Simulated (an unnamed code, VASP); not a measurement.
K2S: VASP beside the unnamed code

The input POSCAR:

```
K2S
1.0
    0.0000000000      3.7027568684      3.7027568684
    3.7027568684      0.0000000000      3.7027568684
    3.7027568684      3.7027568684      0.0000000000
S K
1 2
Direct
    0.0000000000      0.0000000000      0.0000000000
    0.2500000000      0.2500000000      0.2500000000
    0.7500000000      0.7500000000      0.7500000000
```

Contents of INCAR.step1:

```
SYSTEM = K2S
PREC = Accurate ; ENCUT = 400
EDIFF = 1E-5 ; ISMEAR = 0
SIGMA = 0.01 ; LREAL = .False.
LASPH = .True. ; NELM = 120
ALGO = Normal ; ISIF = 2
LWAVE = .True. ; LCHARG = .False.
GGA = PE ; NBANDS = 19
GGA_COMPAT = .False.
```

File INCAR.step2:

```
SYSTEM = K2S
PREC = Accurate ; ENCUT = 400
EDIFF = 1E-6 ; ISMEAR = 0
SIGMA = 0.01 ; LREAL = .False.
LASPH = .True. ; NELM = 120
ALGO = Normal ; ISIF = 2
LWAVE = .False. ; LCHARG = .False.
GGA = PE ; LHFCALC = .True.
AEXX = 0.4 ; HFSCREEN = 0.3
PRECFOCK = Normal ; ISTART = 1
NBANDS = 19 ; GGA_COMPAT = .False.
```

Contents of KPOINTS:

```
Automatic mesh
0
Gamma
  4 4 4
  0 0 0
```

Input for the unnamed code:

```yaml
crystal:
  lattice:
    - [0.0, 3.7027568684, 3.7027568684]
    - [3.7027568684, 0.0, 3.7027568684]
    - [3.7027568684, 3.7027568684, 0.0]
  atoms:
    - { symbol: S, position: [0.0, 0.0, 0.0] }
    - { symbol: K, position: [0.25, 0.25, 0.25] }
    - { symbol: K, position: [0.75, 0.75, 0.75] }
kpoints:
  mp_grid: { grid: [4, 4, 4] }
hamiltonian:
  xc: { exchange: pbe, correlation: pbe, exx: { coeff: 0.4, omega: 0.3 } }
scf:
  occupations: { method: fixed }
  n_extra_bands: 4
output:
  forces: true
  stress: true
  eigenvalues: true
```

Alike in both runs: task single point; functional PBE-based screened hybrid with a share of 0.4 of exact exchange and HFSCREEN = 0.3; k mesh 4 × 4 × 4; no spin polarisation.

|  | VASP | unnamed code |
| --- | --- | --- |
| version | VASP 6.6.1 | unnamed code |
| potentials or method | VASP PAW PBE potentials, release 64 (S, K_sv) | plane waves |
| plane-wave cutoff (eV) | 400 | 420 |
| occupations | gaussian, width 0.01 eV | fixed |
| valence electrons in the cell | 24 | 24 |

The unnamed code gave:

| Item | Value |
| --- | --- |
| gap on the k mesh at the Fermi level (eV) | 3.56 |
| pressure (GPa) | 0.0 |

Q: Which values does VASP return?

A: gap on the k mesh at the Fermi level (eV): 3.55; pressure (GPa): 0.1.

VASP's potentials were made for PBE, not for PBE-based screened hybrid. The unnamed code's warnings: stress exchange threshold loose, stress scf threshold loose.

Time and hardware:

|  | VASP | unnamed code |
| --- | --- | --- |
| wall time | not given | 13 s |
| run on | 1 core | 4 threads |
| processor | virtual AMD Turin | AMD EPYC 7R43 (Zen 3) |
| launch command | `mpirun -np 1 vasp_std > vasp.out` | `dft run input.yaml --threads 4 --pin off --max-ram 3686MiB --backend cpu --events-out ev --progress --plain --runs-dir out` |

Each run was timed once on a shared host, so it is rough. A time includes anything else that the run computed. The unnamed code was a development build. These times show the scale of the cost.
